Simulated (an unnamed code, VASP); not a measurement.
Si: VASP beside the unnamed code

```
CELL_PARAMETERS angstrom
0.00000 1.98726 1.91083
1.98726 0.00000 1.91083
1.98726 1.98726 0.00000
ATOMIC_POSITIONS crystal
Si 0.00000 0.00000 0.00000
```

Change from the starting cell: strain +0.040 along x and y, +0.000 along z, atoms carried along.

Alike in both runs: task single point; functional PBEsol; k mesh 22 × 22 × 22; occupations gaussian, width 0.15 eV; no spin polarisation.

```csv
,VASP,unnamed code
version,VASP 6.6.1,unnamed code
potentials or method,"VASP PAW PBE potentials, release 64 (Si)","scalar-relativistic, plane waves, PAW"
plane-wave cutoff (eV),520,420
valence electrons in the cell,4,4
```

VASP gave:

- gap on the k mesh at the Fermi level (eV): none
- pressure (GPa): -5.5
- traceless stress, the component that is largest in VASP (GPa): -0.35

Q: Which values does the unnamed code return?

A: gap on the k mesh at the Fermi level (eV): none; pressure (GPa): -5.6; traceless stress, the component that is largest in VASP (GPa): -0.36.

VASP's potentials were made for PBE, not for PBEsol. A gap of «none» marks a metal or a gap that the smearing closes. The functional is the same, so the differences come from potentials, cutoffs and numerics.
